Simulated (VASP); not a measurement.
Here is a VASP 6.6.1 calculation.

INCAR

```
AGGAC = 1.0
AGGAX = 1.0
ALDAC = 0.0
ALDAX = 1.0
ALGO = Normal
EDIFF = 1E-7
ENCUT = 520
GGA = B5
ISIF = 2
ISMEAR = -1
LASPH = True
LCHARG = False
LREAL = False
LWAVE = False
NBANDS = 16
NELM = 80
PREC = Accurate
SIGMA = 0.1
```

File KPOINTS:

```
k-points
0
Gamma
  16 16 11
```

The input POSCAR:

```
Co
1.0
   -2.1557361238      2.1557532707      1.2268661237
    2.1557532707     -2.1557361238      1.2268661237
    2.1566429093      2.1566429093     -1.2268347191
Co
2
Direct
    0.0000023959      0.9999976041      1.0000000000
    0.7499976041      0.2500023959      0.5000000000
```

Potentials or basis: VASP PAW PBE potentials, release 64 (Co).

Run with:

```sh
$ cat potpaw_PBE.64/Co/POTCAR > POTCAR
$ mpirun -np 1 vasp_std > vasp.out
```

(1) What does it give for the pressure?

(2) Predict the band gap on the k mesh.

## Answers

(1) 7.6 GPa.

(2) zero (band 9 reaches 10.66 eV, above the bottom of band 10 at 9.39 eV).

Caveat: the PAW data sets were made with another functional, which shifts forces and pressure a little; the run has no spin polarisation.

Run time: the BLYP single point behind this (2 atoms in its input) needed 2.1 min on one MPI rank of Intel Xeon Platinum 8559C (Emerald Rapids). The host was shared, so the time is rough.
